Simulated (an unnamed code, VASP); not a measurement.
# AlB2N3 in VASP and in the unnamed code

INCAR

```
PREC = Accurate ; ENCUT = 600
EDIFF = 1E-6 ; ISMEAR = 0
SIGMA = 0.1 ; LREAL = F
LASPH = T ; NELM = 60
ALGO = Normal ; ISIF = 3
LWAVE = F ; LCHARG = F
GGA = PE ; IBRION = 2
NSW = 90 ; EDIFFG = -0.04
```

The input KPOINTS:

```
regular mesh
0
Gamma
  6 6 1
```

POSCAR

```
AlB2N3
1.0
    2.5910515900      0.0000000000      0.0000000000
   -1.2955258000      2.2439165000      0.0000000000
    0.0000000000      0.0000000000     21.2967081200
Al B N
2 4 6
Direct
    0.0000000000      0.0000000000      0.2500000000
    0.0000000000      0.0000000000      0.7500000000
    0.0000000000      0.0000000000      0.9166666700
    0.0000000000      0.0000000000      0.5833333300
    0.0000000000      0.0000000000      0.0833333300
    0.0000000000      0.0000000000      0.4166666700
    0.6666666700      0.3333333300      0.7500000000
    0.6666666700      0.3333333300      0.0833333300
    0.6666666700      0.3333333300      0.4166666700
    0.3333333300      0.6666666700      0.9166666700
    0.3333333300      0.6666666700      0.2500000000
    0.3333333300      0.6666666700      0.5833333300
```

Input for the unnamed code:

```yaml
crystal:
  lattice:
    - [2.59105159, 0.0, 0.0]
    - [-1.2955258, 2.2439165, 0.0]
    - [0.0, 0.0, 21.29670812]
  atoms:
    - { symbol: Al, position: [0.0, 0.0, 0.25] }
    - { symbol: Al, position: [0.0, 0.0, 0.75] }
    - { symbol: B, position: [0.0, 0.0, 0.91666667] }
    - { symbol: B, position: [0.0, 0.0, 0.58333333] }
    - { symbol: B, position: [0.0, 0.0, 0.08333333] }
    - { symbol: B, position: [0.0, 0.0, 0.41666667] }
    - { symbol: "N", position: [0.66666667, 0.33333333, 0.75] }
    - { symbol: "N", position: [0.66666667, 0.33333333, 0.08333333] }
    - { symbol: "N", position: [0.66666667, 0.33333333, 0.41666667] }
    - { symbol: "N", position: [0.33333333, 0.66666667, 0.91666667] }
    - { symbol: "N", position: [0.33333333, 0.66666667, 0.25] }
    - { symbol: "N", position: [0.33333333, 0.66666667, 0.58333333] }
basis:
  ecutwfc: 420
kpoints:
  mp_grid: { grid: [6, 6, 1] }
hamiltonian:
  xc: pbe
scf:
  occupations: { method: gaussian, width: 0.1 }
  lower_state_search: "off"
output:
  forces: true
  stress: true
  eigenvalues: true
relax:
  adjacent_minimum: "off"
  f_tol: 0.04
  max_steps: 70
  cell: { stress_tol: 0.4 }
```

Alike in both runs: task relaxation of cell and atoms; functional PBE; k mesh 6 × 6 × 1; occupations gaussian, width 0.1 eV; no spin polarisation.

|  | VASP | unnamed code |
| --- | --- | --- |
| version | VASP 6.6.1 | unnamed code |
| potentials or method | VASP PAW PBE potentials, release 64 (Al, B, N), cutoff 600 eV | scalar-relativistic, plane waves, PAW |
| valence electrons in the cell | 48 | 48 |

The unnamed code gave:

```
gap on the k mesh at the Fermi level, each at its own relaxed structure (eV) : 2.86
relaxed volume (Å³/atom)                                                     : 13.42
relaxed cell length with the largest relative difference (Å)                 : 24.268
```

Question: Which values does VASP return?

Answer: gap on the k mesh at the Fermi level, each at its own relaxed structure (eV): 2.84; relaxed volume (Å³/atom): 13.25; relaxed cell length with the largest relative difference (Å): 23.924.

The k mesh is coarse, so the values compare programs but aren't converged. Noted on VASP's run: the volume moved by over 15 %.

Cost of the runs:

- unnamed code: 38 s of wall time on 1 thread of an Arm Neoverse V1, started by `dft run input.yaml --threads 1 --pin off --max-ram 2560MiB --backend cpu --events-out ev --progress --plain --runs-dir out`.

Each time is that of a single run on a shared host, so it is rough. The unnamed code's time covers its whole relaxation, of 12 steps. The unnamed code was a development build.
